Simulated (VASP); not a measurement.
# Cu (P6_3/mmc) in VASP: single point with PBEsol

Aim: the single point of Cu with PBEsol.

Program: VASP 6.6.1. These are calculated values, not measurements. Logs are shortened: lines on timing, memory, paths and dates and some standing lists are left out, and cuts for length are marked.

**1. The cell of the first run**

Symmetry: P6_3/mmc, No. 194, hexagonal system. Conventional cell: a = 2.520 Å, b = 2.520 Å, c = 8.234 Å, α = 90.00°, β = 90.00°, γ = 120.00°. Cu (site symmetry -3m) has 12 Cu at 2.52 Å within 3.3 Å. Cu (site symmetry -6m2) has 12 Cu at 2.52 Å within 3.3 Å.

This isn't the form of Cu at room conditions, which is fcc.

**2. Single point, PBEsol**

Contents of INCAR:

```
SYSTEM = Cu
PREC = Accurate ; ENCUT = 600
EDIFF = 1E-6 ; ISMEAR = 0
SIGMA = 0.1 ; LREAL = .FALSE.
LASPH = .TRUE. ; NELM = 120
ALGO = Normal ; ISIF = 2
LWAVE = .FALSE. ; LCHARG = .FALSE.
GGA = PS ; NBANDS = 30
GGA_COMPAT = .FALSE.
```

Contents of KPOINTS:

```
regular mesh
0
G
  18 18 6
  0 0 0
```

Contents of POSCAR:

```
Cu
1.0
    2.5195039528     -0.0000000029      0.0000000000
   -1.2597519739      2.1819544295      0.0000000000
    0.0000000000      0.0000000000      8.2338539047
Cu
4
Direct
    0.0000000000      0.0000000000      0.0000000000
    0.3333333333      0.6666666667      0.2500000000
    0.0000000000      0.0000000000      0.5000000000
    0.6666666667      0.3333333333      0.7500000000
```

Potentials or basis: VASP PAW PBE potentials, release 64 (Cu).

Started as:

```bash
$ cat potpaw_PBE.64/Cu/POTCAR > POTCAR
$ mpirun -np 1 vasp_std > vasp.out
```

OUTCAR:

```text
SYSTEM = Cu
   PREC = Accurate
   ENCUT = 600
   EDIFF = 1E-6
   ISMEAR = 0
   LREAL = .FALSE.
   LASPH = .TRUE.
   NELM = 120
   ISIF = 2
   GGA = PS

 ion  position               nearest neighbor table
   1  0.000  0.000  0.000-   2 2.52   4 2.52   2 2.52   4 2.52   4 2.52   2 2.52
   2  0.333  0.667  0.250-   1 2.52   3 2.52   1 2.52   3 2.52   1 2.52   3 2.52
   3  0.000  0.000  0.500-   2 2.52   4 2.52   2 2.52   4 2.52   4 2.52   2 2.52
   4  0.667  0.333  0.750-   1 2.52   3 2.52   1 2.52   3 2.52   1 2.52   3 2.52

  LATTYP: Found a hexagonal cell.
 ALAT       =     2.5195039528
 C/A-ratio  =     3.2680456387

  Lattice vectors:

 A1 = (   2.5195039528,  -0.0000000029,   0.0000000000)
 A2 = (  -1.2597519739,   2.1819544295,   0.0000000000)
 A3 = (   0.0000000000,   0.0000000000,   8.2338539047)

Analysis of symmetry for initial positions (statically):
=====================================================================
 Subroutine PRICEL returns:
 Original cell was already a primitive cell.

 Routine SETGRP: Setting up the symmetry group for a
 hexagonal supercell.

 Subroutine GETGRP returns: Found 24 space group operations
 (whereof 12 operations were pure point group operations)
 out of a pool of 24 trial point group operations.

The static configuration has the point symmetry D_3d.
 The point group associated with its full space group is D_6h.

Analysis of symmetry for dynamics (positions and initial velocities):
=====================================================================
 Subroutine PRICEL returns:
 Original cell was already a primitive cell.

 Routine SETGRP: Setting up the symmetry group for a
 hexagonal supercell.

 Subroutine GETGRP returns: Found 24 space group operations
 (whereof 12 operations were pure point group operations)
 out of a pool of 24 trial point group operations.

The dynamic configuration has the point symmetry D_3d.
 The point group associated with its full space group is D_6h.

 Subroutine INISYM returns: Found 24 space group operations
 (whereof 12 operations are pure point group operations),
 and found     1 'primitive' translations

----------------------------------------------------------------------------------------

                                     Primitive cell

  volume of cell :      45.2651

  direct lattice vectors                    reciprocal lattice vectors
     2.519503953 -0.000000003  0.000000000     0.396903525  0.229152357  0.000000000
    -1.259751974  2.181954430  0.000000000     0.000000001  0.458304714  0.000000000
     0.000000000  0.000000000  8.233853905     0.000000000  0.000000000  0.121449811

  length of vectors
     2.519503953  2.519503953  8.233853905     0.458304714  0.458304714  0.121449811

  position of ions in fractional coordinates (direct lattice)
     0.000000000  0.000000000  0.000000000
     0.333333333  0.666666667  0.250000000
     0.000000000  0.000000000  0.500000000
     0.666666667  0.333333333  0.750000000

  ion indices of the primitive-cell ions
   primitive index   ion index
                 1           1
                 2           2
                 3           3
                 4           4

----------------------------------------------------------------------------------------

 KPOINTS: regular mesh

Automatic generation of k-mesh.
 Grid dimensions read from file:
 generate k-points for:   18   18    6

 Generating k-lattice:

  Cartesian coordinates                     Fractional coordinates (reciprocal lattice)
     0.022050196  0.012730686  0.000000000     0.055555556 -0.000000000  0.000000000
     0.000000000  0.025461373  0.000000000     0.000000000  0.055555556  0.000000000
     0.000000000  0.000000000  0.020241635     0.000000000  0.000000000  0.166666667

  Length of vectors
     0.025461373  0.025461373  0.020241635

  Shift w.r.t. Gamma in fractional coordinates (k-lattice)
     0.000000000  0.000000000  0.000000000

 Subroutine IBZKPT returns following result:
 ===========================================

 Found    148 irreducible k-points:

 Following reciprocal coordinates:
            Coordinates               Weight
  0.000000  0.000000  0.000000      1.000000
  0.055556 -0.000000  0.000000      6.000000
  0.111111 -0.000000  0.000000      6.000000
  0.166667 -0.000000  0.000000      6.000000
  0.222222 -0.000000  0.000000      6.000000
  0.277778  0.000000  0.000000      6.000000
[... 16 lines left out ...]
  0.333333  0.111111  0.000000     12.000000
  0.388889  0.111111  0.000000     12.000000
 [... further k-points ...]
   k-points           NKPTS =    148   k-points in BZ     NKDIM =    148   number of bands    NBANDS=     30
   number of dos      NEDOS =    301   number of ions     NIONS =      4
   total plane-waves  NPLWV =  28000
   dimension x,y,z NGX =    20 NGY =   20 NGZ =   70
   dimension x,y,z NGXF=    40 NGYF=   40 NGZF=  140
   ions per type =               4
   NGX,Y,Z   is equivalent  to a cutoff of  13.20, 13.20, 14.13 a.u.
   NGXF,Y,Z  is equivalent  to a cutoff of  26.39, 26.39, 28.27 a.u.
 SYSTEM =  Cu
   PREC   = accura    normal or accurate (medium, high low for compatibility)
   ISTART =      0    job   : 0-new  1-cont  2-samecut
   ICHARG =      2    charge: 1-file 2-atom 10-const
   ISPIN  =      1    spin polarized calculation?
   LNONCOLLINEAR =      F non collinear calculations
   LSORBIT =      F    spin-orbit coupling
   LASPH  =      T    aspherical Exc in radial PAW
   ENCUT  =  600.0 eV  44.10 Ry    6.64 a.u.   5.03  5.03 16.45*2*pi/ulx,y,z
   NELM   =    120;   NELMIN=  2; NELMDL= -5     # of ELM steps
   EDIFF  = 0.1E-05   stopping-criterion for ELM
   LREAL  =      F    real-space projection
[... 7 lines left out ...]
   TEBEG  =    0.0;   TEEND  =   0.0 temperature during run
   PSTRESS=    0.0 pullay stress
   NELECT =      44.0000    total number of electrons
   NUPDOWN=      -1.0000    fix difference up-down
   EMIN   =  10.00;   EMAX   =-10.00  energy-range for DOS
   EFERMI =   0.00;   METHOD = LEGACY
   ISMEAR =     0;   SIGMA  =   0.10  broadening in eV -4-tet -1-fermi 0-gaus
   EFERMI_NEDOS =   21; number of points for ismear=-14 and -15
   IALGO  =     38    algorithm
   IMIX   =      4    mixing-type and parameters
     AMIX     =   0.40;   BMIX     =  1.00
     AMIX_MAG =   1.60;   BMIX_MAG =  1.00
  volume/ion in A,a.u.               =      11.32        76.37
  Fermi-wavevector in a.u.,A,eV,Ry     =   1.621702  3.064573 35.782206  2.629918
  Thomas-Fermi vector in A             =   2.715435
   LORBIT       =      0    0 simple, 1 ext, 2 COOP (PROOUT), +10 PAW based schemes
   GGA     = PS    functional components
   LHFCALC =     F    Hartree Fock is set to
   AEXX    =    0.0000 exact exchange contribution
   IVDW    =     0    specifies the selected vdW correction
   LEPSILON=     F    determine dielectric tensor
   LRPA    =     F    only Hartree local field effects (RPA)
 non-spin polarized calculation
 Gauss-broadening in eV      SIGMA  =   0.10
  energy-cutoff  :      600.00
  volume of cell :       45.27
 maximum number of plane-waves:      1536
 NGX is ok and might be reduce to    20

 number of electron      44.0000012 magnetization

 Free energy of the ion-electron system (eV)
  ---------------------------------------------------
  ext. energy  EPLUGINS =         0.00000000
  ---------------------------------------------------
  free energy    TOTEN  =       -17.21694926 eV

  energy without entropy =      -17.20975274  energy(sigma->0) =      -17.21335100

 E-fermi :   7.8855     XC(G=0): -13.1590

 val. band max:        7.8691642809   @ k =   0.2222   0.1111   0.3333
 cond. band min:       7.8972467422   @ k =   0.2778   0.1667   0.0000
 fundamental gap:      0.0280824614
 Fermi energy:         7.8854798287

 k-point     1 :       0.0000    0.0000    0.0000
  band No.  band energies     occupation
      1      -1.7803      2.00000
      2       0.3967      2.00000
      3       0.4048      2.00000
      4       2.5980      2.00000
      5       4.5046      2.00000
      6       4.5085      2.00000
[... 22 lines left out ...]
     29      30.3261      0.00000
     30      30.4266      0.00000

 k-point     2 :       0.0556   -0.0000    0.0000
  band No.  band energies     occupation
      1      -1.6770      2.00000
      2       0.4889      2.00000
      3       0.4970      2.00000
      4       2.6604      2.00000
      5       4.4515      2.00000
      6       4.4831      2.00000
[... 22 lines left out ...]
     29      29.1723      0.00000
     30      29.1963      0.00000

 k-point     3 :       0.1111   -0.0000    0.0000
  band No.  band energies     occupation
      1      -1.3704      2.00000
      2       0.7588      2.00000
      3       0.7666      2.00000
      4       2.8366      2.00000
      5       4.3317      2.00000
      6       4.4174      2.00000
[... 22 lines left out ...]
     29      27.1141      0.00000
     30      27.1281      0.00000

 k-point     4 :       0.1667   -0.0000    0.0000
  band No.  band energies     occupation
      1      -0.8704      2.00000
      2       1.1818      2.00000
      3       1.1891      2.00000
      4       3.0893      2.00000
      5       4.1990      2.00000
      6       4.3231      2.00000
[... 22 lines left out ...]
     29      24.5386      0.00000
     30      24.5930      0.00000

 k-point     5 :       0.2222   -0.0000    0.0000
  band No.  band energies     occupation
      1      -0.1978      2.00000
      2       1.7029      2.00000
      3       1.7095      2.00000
      4       3.3397      2.00000
      5       4.0935      2.00000
      6       4.1548      2.00000
[... 22 lines left out ...]
     29      22.0651      0.00000
     30      22.4954      0.00000
[... 526 lines left out ...]
     29      20.5875      0.00000
     30      22.5466      0.00000

 k-point    22 :       0.2778    0.1111    0.0000
  band No.  band energies     occupation
      1       1.7108      2.00000
      2       2.7447      2.00000
      3       2.7647      2.00000
      4       3.5510      2.00000
      5       3.7834      2.00000
      6       3.9917      2.00000
[... 22 lines left out ...]
     29      19.7957      0.00000
     30      22.1647      0.00000

 k-point    23 :       0.3333    0.1111    0.0000
  band No.  band energies     occupation
      1       2.4226      2.00000
      2       2.8842      2.00000
      3       2.9753      2.00000
      4       3.4624      2.00000
      5       3.7623      2.00000
      6       3.8654      2.00000
[... 22 lines left out ...]
     29      19.1929      0.00000
     30      21.2832      0.00000

 k-point    24 :       0.3889    0.1111    0.0000
  band No.  band energies     occupation
      1       2.7583      2.00000
      2       2.9121      2.00000
      3       3.1778      2.00000
      4       3.4257      2.00000
      5       3.7600      2.00000
      6       3.7823      2.00000
[... 22 lines left out ...]
     29      18.7649      0.00000
     30      19.5471      0.00000

 [... further k-points ...]

------------------------ aborting loop because EDIFF is reached ----------------------------------------

  FORCE on cell =-STRESS in cart. coord.  units (eV):
  Direction    XX          YY          ZZ          XY          YZ          ZX
  --------------------------------------------------------------------------------------
  -------------------------------------------------------------------------------------
  Total        0.2521660      0.2521660      0.2422259     -0.0000000      0.0000000      0.0000000
  in kB        8.9255138      8.9255138      8.5736789     -0.0000000      0.0000000      0.0000000
  external PRESSURE =       8.8082355 kB  Pullay stress =       0.0000000 kB

 VOLUME and BASIS-vectors are now :
 -----------------------------------------------------------------------------
  energy-cutoff  :      600.00
  volume of cell :       45.27
      direct lattice vectors                 reciprocal lattice vectors
     2.519503953 -0.000000003  0.000000000     0.396903525  0.229152357  0.000000000
    -1.259751974  2.181954430  0.000000000     0.000000001  0.458304714  0.000000000
     0.000000000  0.000000000  8.233853905     0.000000000  0.000000000  0.121449811

 POSITION                                       TOTAL-FORCE (eV/Angst)
 -----------------------------------------------------------------------------------
      0.00000      0.00000      0.00000        -0.000000     -0.000000      0.000000
      0.00000      1.45464      2.05846        -0.000000      0.000000      0.000000
      0.00000      0.00000      4.11693        -0.000000     -0.000000      0.000000
      1.25975      0.72732      6.17539         0.000000     -0.000000     -0.000000
 -----------------------------------------------------------------------------------
    total drift:                                0.000000     -0.000000      0.000000

  FREE ENERGIE OF THE ION-ELECTRON SYSTEM (eV)
  ---------------------------------------------------
  free  energy   TOTEN  =       -17.2169492574 eV

  energy  without entropy=      -17.2097527360  energy(sigma->0) =      -17.21335100
```

Wall time 3.9 min (1 thread of Intel Xeon 8481C, shared host); peak memory 0.3 GiB.

What came out:

| Quantity | Value |
| --- | --- |
| Free energy | -17.2169 eV |
| Pressure | 0.9 GPa |
| Band gap on the k mesh | zero (bands 22 and 23 overlap by 5.25 eV) |

Levels at points of the mesh, in eV from the Fermi level:
| k point | band 20 | band 21 | band 22 | band 23 | band 24 | band 25 |
| --- | --- | --- | --- | --- | --- | --- |
| (0.00, 0.00, 0.00) | -1.95 | -1.95 | -1.65 | -1.65 | -1.12 | 4.00 |
| (0.50, 0.00, 0.00) | -1.49 | -0.67 | 0.38 | 1.03 | 1.61 | 4.84 |
| (0.00, 0.00, 0.50) | -2.26 | -1.78 | -1.78 | -1.78 | -1.78 | 7.16 |
| (0.50, 0.00, 0.50) | -1.52 | 0.06 | 0.06 | 1.41 | 1.41 | 5.33 |

Caveat: the PAW data sets were made with another functional, which shifts forces and pressure a little.

The gap in the log of VASP goes by the Fermi energy; the results here count the filled bands.